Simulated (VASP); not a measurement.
# TaSe2 (r.b) in VASP: single point with PBEsol+D4

Aim: the single point of TaSe2 (r.b) with PBEsol+D4.

Program: VASP 6.6.1. These are calculated values, not measurements. Logs are shortened: lines on timing, memory, paths and dates and some standing lists are left out, and cuts for length are marked.

### Step 1. The cell of the first run

The cell holds a slab with vacuum, 3 atoms: a = 3.435 Å, b = 3.435 Å, c = 25.160 Å, α = 90.00°, β = 90.00°, γ = 120.00°.

### Step 2. Single point, PBEsol+D4

Input file INCAR:

```
ALGO = Normal
DIPOL = 0.5 0.5 0.632
EDIFF = 1E-6
ENCUT = 400
GGA = PS
GGA_COMPAT = F
IDIPOL = 3
ISIF = 2
ISMEAR = 0
IVDW = 13
LASPH = T
LCHARG = T
LDIPOL = T
LELF = T
LREAL = F
LVACPOTAV = T
LVHAR = T
LWAVE = F
NBANDS = 18
NELM = 120
NELMDL = -8
PREC = Accurate
SIGMA = 0.04
```

Input file KPOINTS:

```
k-points
0
Gamma
  12 12 1
```

Input file POSCAR:

```
TaSe2
1.0
    3.4345209457      0.0000000000      0.0000000000
   -1.7172604729      2.9743823888      0.0000000000
    0.0000000000      0.0000000000     25.1600000000
Se Ta
2 1
Direct
    0.3333333333      0.6666666667      0.5662111287
    0.3333333333      0.6666666667      0.6982230034
    0.6666666667      0.3333333333      0.6320714399
```

Potentials or basis: VASP PAW PBE potentials, release 64 (Se, Ta_pv).

The run is started by

```
> cat potpaw_PBE.64/Se/POTCAR potpaw_PBE.64/Ta_pv/POTCAR > POTCAR
> mpirun -np 1 vasp_std > vasp.out
```

OUTCAR:

```text
EDIFF = 1E-6
   ENCUT = 400
   GGA = PS
   ISIF = 2
   ISMEAR = 0
   IVDW = 13
   LASPH = T
   LREAL = F
   NELM = 120
   NELMDL = -8
   PREC = Accurate

 ion  position               nearest neighbor table
   1  0.333  0.667  0.566-   3 2.58   3 2.58   3 2.58
   2  0.333  0.667  0.698-   3 2.59   3 2.59   3 2.59
   3  0.667  0.333  0.632-   1 2.58   1 2.58   1 2.58   2 2.59   2 2.59   2 2.59

  LATTYP: Found a hexagonal cell.
 ALAT       =     3.4345209457
 C/A-ratio  =     7.3256213597

  Lattice vectors:

 A1 = (   3.4345209457,   0.0000000000,   0.0000000000)
 A2 = (  -1.7172604729,   2.9743823888,   0.0000000000)
 A3 = (   0.0000000000,   0.0000000000,  25.1600000000)

Analysis of symmetry for initial positions (statically):
=====================================================================
 Subroutine PRICEL returns:
 Original cell was already a primitive cell.

 Routine SETGRP: Setting up the symmetry group for a
 hexagonal supercell.

 Subroutine GETGRP returns: Found  6 space group operations
 (whereof  6 operations were pure point group operations)
 out of a pool of 24 trial point group operations.

The static configuration has the point symmetry C_3v.

Analysis of symmetry for dynamics (positions and initial velocities):
=====================================================================
 Subroutine PRICEL returns:
 Original cell was already a primitive cell.

 Routine SETGRP: Setting up the symmetry group for a
 hexagonal supercell.

 Subroutine GETGRP returns: Found  6 space group operations
 (whereof  6 operations were pure point group operations)
 out of a pool of 24 trial point group operations.

The dynamic configuration has the point symmetry C_3v.

 Subroutine INISYM returns: Found  6 space group operations
 (whereof  6 operations are pure point group operations),
 and found     1 'primitive' translations

----------------------------------------------------------------------------------------

                                     Primitive cell

  volume of cell :     257.0240

  direct lattice vectors                    reciprocal lattice vectors
     3.434520946  0.000000000  0.000000000     0.291161421  0.168102125  0.000000000
    -1.717260473  2.974382389  0.000000000     0.000000000  0.336204250  0.000000000
     0.000000000  0.000000000 25.160000000     0.000000000  0.000000000  0.039745628

  length of vectors
     3.434520946  3.434520946 25.160000000     0.336204250  0.336204250  0.039745628

  position of ions in fractional coordinates (direct lattice)
     0.333333333  0.666666667  0.566211129
     0.333333333  0.666666667  0.698223003
     0.666666667  0.333333333  0.632071440

  ion indices of the primitive-cell ions
   primitive index   ion index
                 1           1
                 2           2
                 3           3

----------------------------------------------------------------------------------------

 KPOINTS: k-points

Automatic generation of k-mesh.
 Grid dimensions read from file:
 generate k-points for:   12   12    1

 Generating k-lattice:

  Cartesian coordinates                     Fractional coordinates (reciprocal lattice)
     0.024263452  0.014008510  0.000000000     0.083333333  0.000000000  0.000000000
     0.000000000  0.028017021  0.000000000     0.000000000  0.083333333  0.000000000
     0.000000000  0.000000000  0.039745628     0.000000000  0.000000000  1.000000000

  Length of vectors
     0.028017021  0.028017021  0.039745628

  Shift w.r.t. Gamma in fractional coordinates (k-lattice)
     0.000000000  0.000000000  0.000000000

 Subroutine IBZKPT returns following result:
 ===========================================

 Found     19 irreducible k-points:

 Following reciprocal coordinates:
            Coordinates               Weight
  0.000000  0.000000  0.000000      1.000000
  0.083333  0.000000  0.000000      6.000000
  0.166667  0.000000  0.000000      6.000000
  0.250000  0.000000  0.000000      6.000000
  0.333333  0.000000  0.000000      6.000000
  0.416667  0.000000  0.000000      6.000000
[... 11 lines left out ...]
  0.333333  0.250000  0.000000     12.000000
  0.333333  0.333333  0.000000      2.000000
   k-points           NKPTS =     19   k-points in BZ     NKDIM =     19   number of bands    NBANDS=     18
   number of dos      NEDOS =    301   number of ions     NIONS =      3
   total plane-waves  NPLWV =  96768
   dimension x,y,z NGX =    24 NGY =   24 NGZ =  168
   dimension x,y,z NGXF=    48 NGYF=   48 NGZF=  336
   ions per type =               2   1
   NGX,Y,Z   is equivalent  to a cutoff of  11.62, 11.62, 11.10 a.u.
   NGXF,Y,Z  is equivalent  to a cutoff of  23.23, 23.23, 22.20 a.u.
 SYSTEM =  unknown system
   PREC   = accura    normal or accurate (medium, high low for compatibility)
   ISTART =      0    job   : 0-new  1-cont  2-samecut
   ICHARG =      2    charge: 1-file 2-atom 10-const
   ISPIN  =      1    spin polarized calculation?
   LNONCOLLINEAR =      F non collinear calculations
   LSORBIT =      F    spin-orbit coupling
   LASPH  =      T    aspherical Exc in radial PAW
   ENCUT  =  400.0 eV  29.40 Ry    5.42 a.u.   5.60  5.60 41.03*2*pi/ulx,y,z
   NELM   =    120;   NELMIN=  2; NELMDL= -8     # of ELM steps
   EDIFF  = 0.1E-05   stopping-criterion for ELM
   LREAL  =      F    real-space projection
   EDIFFG = 0.1E-04   stopping-criterion for IOM
   NSW    =      0    number of steps for IOM
   IBRION =     -1    ionic relax: 0-MD 1-quasi-New 2-CG
   NFREE  =      0    steps in history (QN), initial steepest desc. (CG)
   ISIF   =      2    stress and relaxation
   ISYM   =      2    0-nonsym 1-usesym 2-fastsym
   POTIM  = 0.5000    time-step for ionic-motion
   TEBEG  =    0.0;   TEEND  =   0.0 temperature during run
   PSTRESS=    0.0 pullay stress
   NELECT =      23.0000    total number of electrons
   NUPDOWN=      -1.0000    fix difference up-down
   EMIN   =  10.00;   EMAX   =-10.00  energy-range for DOS
   EFERMI =   0.00;   METHOD = LEGACY
   ISMEAR =     0;   SIGMA  =   0.04  broadening in eV -4-tet -1-fermi 0-gaus
   EFERMI_NEDOS =   21; number of points for ismear=-14 and -15
   IALGO  =     38    algorithm
   IMIX   =      4    mixing-type and parameters
     AMIX     =   0.40;   BMIX     =  1.00
     AMIX_MAG =   1.60;   BMIX_MAG =  1.00
  volume/ion in A,a.u.               =      85.67       578.16
  Fermi-wavevector in a.u.,A,eV,Ry     =   0.732250  1.383752  7.295315  0.536191
  Thomas-Fermi vector in A             =   1.824667
   LORBIT       =      0    0 simple, 1 ext, 2 COOP (PROOUT), +10 PAW based schemes
   GGA     = PS    functional components
   LHFCALC =     F    Hartree Fock is set to
   AEXX    =    0.0000 exact exchange contribution
   IVDW    =    13    specifies the selected vdW correction
   LEPSILON=     F    determine dielectric tensor
   LRPA    =     F    only Hartree local field effects (RPA)
 non-spin polarized calculation
 Gauss-broadening in eV      SIGMA  =   0.04
  energy-cutoff  :      400.00
  volume of cell :      257.02
 maximum number of plane-waves:      4727
 NGX is ok and might be reduce to    24
   NGX = 11   NGY = 11   NGZ = 83

 dipolmoment           0.000000      0.000000     -0.000000 electrons x Angstroem

 number of electron      23.0000000 magnetization

 dipolmoment           0.000000      0.000000      0.000718 electrons x Angstroem

 Free energy of the ion-electron system (eV)
  ---------------------------------------------------
  ext. energy  EPLUGINS =         0.00000000
  ---------------------------------------------------
  free energy    TOTEN  =       -22.67960567 eV

  energy without entropy =      -22.67768379  energy(sigma->0) =      -22.67864473

 E-fermi :  -3.0907     XC(G=0):  -3.0566

 val. band max:       -3.1169917593   @ k =   0.1667   0.1667   0.0000
 cond. band min:      -2.9663213247   @ k =   0.3333   0.1667   0.0000
 fundamental gap:      0.1506704346
 Fermi energy:        -3.0906963641

 k-point     1 :       0.0000    0.0000    0.0000
  band No.  band energies     occupation
      1     -37.5630      2.00000
      2     -37.4880      2.00000
      3     -37.4880      2.00000
      4     -17.1699      2.00000
      5     -15.8984      2.00000
      6      -8.5632      2.00000
[... 10 lines left out ...]
     17       1.1720      0.00000
     18       2.1552      0.00000

 k-point     2 :       0.0833    0.0000    0.0000
  band No.  band energies     occupation
      1     -37.5600      2.00000
      2     -37.5030      2.00000
      3     -37.4915      2.00000
      4     -17.0794      2.00000
      5     -15.8601      2.00000
      6      -8.4440      2.00000
[... 10 lines left out ...]
     17       1.6748      0.00000
     18       2.2865      0.00000

 k-point     3 :       0.1667    0.0000    0.0000
  band No.  band energies     occupation
      1     -37.5518      2.00000
      2     -37.5436      2.00000
      3     -37.5008      2.00000
      4     -16.8220      2.00000
      5     -15.7516      2.00000
      6      -8.1127      2.00000
[... 10 lines left out ...]
     17       2.3529      0.00000
     18       2.6454      0.00000

 k-point     4 :       0.2500    0.0000    0.0000
  band No.  band energies     occupation
      1     -37.5984      2.00000
      2     -37.5406      2.00000
      3     -37.5136      2.00000
      4     -16.4412      2.00000
      5     -15.5924      2.00000
      6      -7.7019      2.00000
[... 10 lines left out ...]
     17       2.8629      0.00000
     18       3.1961      0.00000

 k-point     5 :       0.3333    0.0000    0.0000
  band No.  band energies     occupation
      1     -37.6527      2.00000
      2     -37.5294      2.00000
      3     -37.5263      2.00000
      4     -16.0154      2.00000
      5     -15.4180      2.00000
      6      -7.9625      2.00000
[... 10 lines left out ...]
     17       3.0285      0.00000
     18       3.7868      0.00000

 k-point     6 :       0.4167    0.0000    0.0000
  band No.  band energies     occupation
      1     -37.6920      2.00000
      2     -37.5356      2.00000
      3     -37.5212      2.00000
      4     -15.6635      2.00000
      5     -15.2784      2.00000
      6      -8.5075      2.00000
[... 10 lines left out ...]
     17       2.1933      0.00000
     18       4.0187      0.00000

 k-point     7 :       0.5000    0.0000    0.0000
  band No.  band energies     occupation
      1     -37.7063      2.00000
      2     -37.5390      2.00000
      3     -37.5182      2.00000
      4     -15.5234      2.00000
      5     -15.2243      2.00000
      6      -8.7210      2.00000
[... 10 lines left out ...]
     17       1.9950      0.00000
     18       4.2411      0.00000

 k-point     8 :       0.0833    0.0833    0.0000
  band No.  band energies     occupation
      1     -37.5544      2.00000
      2     -37.5300      2.00000
      3     -37.4986      2.00000
      4     -16.9053      2.00000
      5     -15.7867      2.00000
      6      -8.2169      2.00000
[... 10 lines left out ...]
     17       2.2158      0.00000
     18       2.5305      0.00000
[... 124 lines left out ...]
     17       3.7148      0.00000
     18       4.0549      0.00000

 k-point    15 :       0.3333    0.1667    0.0000
  band No.  band energies     occupation
      1     -37.6791      2.00000
      2     -37.5669      2.00000
      3     -37.5182      2.00000
      4     -15.5415      2.00000
      5     -15.2184      2.00000
      6      -8.2105      2.00000
[... 10 lines left out ...]
     17       2.8596      0.00000
     18       4.6040      0.00000

 k-point    16 :       0.4167    0.1667    0.0000
  band No.  band energies     occupation
      1     -37.6886      2.00000
      2     -37.5728      2.00000
      3     -37.5156      2.00000
      4     -15.4192      2.00000
      5     -15.1689      2.00000
      6      -8.3572      2.00000
[... 10 lines left out ...]
     17       2.3448      0.00000
     18       5.0363      0.00000

 k-point    17 :       0.2500    0.2500    0.0000
  band No.  band energies     occupation
      1     -37.6663      2.00000
      2     -37.5800      2.00000
      3     -37.5182      2.00000
      4     -15.5475      2.00000
      5     -15.2165      2.00000
      6      -7.9575      2.00000
[... 10 lines left out ...]
     17       3.4485      0.00000
     18       4.4967      0.00000

 k-point    18 :       0.3333    0.2500    0.0000
  band No.  band energies     occupation
      1     -37.6692      2.00000
      2     -37.6016      2.00000
      3     -37.5141      2.00000
      4     -15.3587      2.00000
      5     -15.1358      2.00000
      6      -7.9707      2.00000
[... 10 lines left out ...]
     17       2.9821      0.00000
     18       4.2593      0.00000

 k-point    19 :       0.3333    0.3333    0.0000
  band No.  band energies     occupation
      1     -37.6537      2.00000
      2     -37.6262      2.00000
      3     -37.5126      2.00000
      4     -15.2908      2.00000
      5     -15.1040      2.00000
      6      -7.7338      2.00000
[... 10 lines left out ...]
     17       3.2342      0.00000
     18       3.6193      0.00000

------------------------ aborting loop because EDIFF is reached ----------------------------------------

  DFT-D4 for vdW energy calculation

  Edisp (eV):   -0.41192

  FORCE on cell =-STRESS in cart. coord.  units (eV):
  Direction    XX          YY          ZZ          XY          YZ          ZX
  --------------------------------------------------------------------------------------
  -------------------------------------------------------------------------------------
  Total      -0.65036    -0.65036     0.12444     0.00000     0.00000     0.00000
  in kB      -4.05405    -4.05405     0.77573     0.00000     0.00000     0.00000
  external pressure =       -2.44 kB  Pullay stress =        0.00 kB

 VOLUME and BASIS-vectors are now :
 -----------------------------------------------------------------------------
  energy-cutoff  :      400.00
  volume of cell :      257.02
      direct lattice vectors                 reciprocal lattice vectors
     3.434520946  0.000000000  0.000000000     0.291161421  0.168102125  0.000000000
    -1.717260473  2.974382389  0.000000000     0.000000000  0.336204250  0.000000000
     0.000000000  0.000000000 25.160000000     0.000000000  0.000000000  0.039745628

 POSITION                                       TOTAL-FORCE (eV/Angst)
 -----------------------------------------------------------------------------------
     -0.00000      1.98292     14.24587        -0.000000      0.000000     -0.082666
     -0.00000      1.98292     17.56729        -0.000000      0.000000      0.006374
      1.71726      0.99146     15.90292         0.000000      0.000000      0.076291
 -----------------------------------------------------------------------------------
    total drift:                               -0.000000      0.000000      0.000393

  FREE ENERGIE OF THE ION-ELECTRON SYSTEM (eV)
  ---------------------------------------------------
  free  energy   TOTEN  =       -23.0915301055 eV

  energy  without entropy=      -23.0896082258  energy(sigma->0) =      -23.09056917

 vacuum level on the upper side and lower side of the slab         2.407         2.394
```

It took 1.7 min on 1 thread of AMD EPYC 7R43 (Zen 3), shared host; peak memory 0.28 GiB.

Results:

```
Free energy                : -23.0915 eV
Largest force              : 0.083 eV/Å
Dispersion energy per atom : -0.137 eV
```

Forces on the atoms (eV/Å):
```
Se   0.000  0.000 -0.083
Se   0.000  0.000  0.006
Ta   0.000  0.000  0.076
```

Levels at points of the mesh, in eV from the Fermi level:
```tsv
k point	band 8	band 9	band 10	band 11	band 12	band 13	band 14	band 15
(0.00, 0.00, 0.00)	-1.92	-1.51	-0.81	-0.81	0.74	3.34	3.34	3.48
(0.50, 0.00, 0.00)	-3.59	-2.48	-1.46	-0.83	-0.33	3.26	3.59	4.20
```

Caveat: the PAW data sets were made with another functional, which shifts forces and pressure a little; spin-orbit coupling is left out, which moves the levels of the heavy elements.
